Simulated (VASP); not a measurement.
YSiO3, 10 atoms in the cell. The structure is monoclinic, space group P2_1/m (No. 11). Conventional cell: a = 4.209 Å, b = 5.154 Å, c = 6.421 Å, α = 90.00°, β = 107.53°, γ = 90.00°. Y (site symmetry m) has 9 O at 2.49 to 2.80 Å and 3 Si at 2.79 to 3.02 Å within 3.3 Å. Within 1.9 Å of O (site symmetry m) lie 1 Si at 1.41 Å. Within 1.8 Å of O (site symmetry 1) lie 1 Si at 1.35 Å. Si (site symmetry m) has 3 O at 1.35 to 1.41 Å within 1.8 Å. 

```yaml
Program: VASP 6.6.1
Task: single point
Functional: PBE
Potentials_or_basis: VASP PAW PBE potentials, release 64 (Y_sv, O, Si)
Cutoff: 600 eV
k_mesh: 3 × 4 × 5
Occupations: fermi-dirac, width 0.0706 eV
Spin: no spin polarisation
Dipole_correction: no
Further_INCAR_settings: ALGO = Normal; EDIFF = 1e-06; NBANDS = 44
```

Potentials or basis: VASP PAW PBE potentials, release 64 (Y_sv, O, Si).

Run with:

```console
$ cat potpaw_PBE.64/Y_sv/POTCAR potpaw_PBE.64/O/POTCAR potpaw_PBE.64/Si/POTCAR > POTCAR
$ mpirun -np 1 vasp_std > vasp.out
```

Hardware: 1 thread of Intel Xeon 8259CL, on a shared host.

Q: Estimate the wall time of this run.

A: It took 13 min on 1 thread of Intel Xeon 8259CL, with other jobs on the host, peak memory 0.37 GiB. Counts: scf iterations 16, k points 24.
